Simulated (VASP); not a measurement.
Runs of VASP 6.6.1 on P. The structure is that of space group Fm-3m (No. 225), or close to it. The cells are those of the table. This isn't the form of P at room conditions, which is orthorhombic.

```csv
task,level,potentials or basis,cutoff (eV),gap on the mesh (eV),pressure (GPa)
electric field gradients,r2SCAN,"VASP PAW PBE potentials, release 64 (P)",440,none,0.6
single point,PBE,"VASP PAW PBE potentials, release 64 (P)",500,none,-0.2
single point,PBEsol,"VASP PAW PBE potentials, release 64 (P)",500,none,(b)
electric field gradients,LDA,"VASP PAW LDA potentials, release 64 (P)",400,none,(a)
single point,r2SCAN,"VASP PAW PBE potentials, release 64 (P)",550,none,0.9
```

Alike in all rows: no spin polarisation; cell a = 2.741 Å, angles 60.0°, 1 atom; k mesh 20 × 20 × 20; smearing fermi-dirac 0.05 eV.

Q: Fill in the values left out.

A: (a) -4.6; (b) -3.8.

Caveats: an odd number of electrons without spin polarisation forces a metal; a magnetic or distorted state may lie lower; the PAW data sets were made with another functional, which shifts forces and pressure a little (at least some runs); the cell stands under tension (at least some runs).

A gap of «none» marks levels without a gap at the run's occupations.

Timing: 5 timed runs behind this needed 14 s to 2.7 min of wall time each (median 20 s), on one MPI rank of Intel Xeon 8481C. Among them: PBEsol single point, 14 s; PBE single point, 20 s; r2SCAN single point, 43 s. Launch command: `mpirun -np 1 vasp_std > vasp.out`. The times give a sense of scale, and aren't a controlled comparison. The hosts were shared with other jobs.
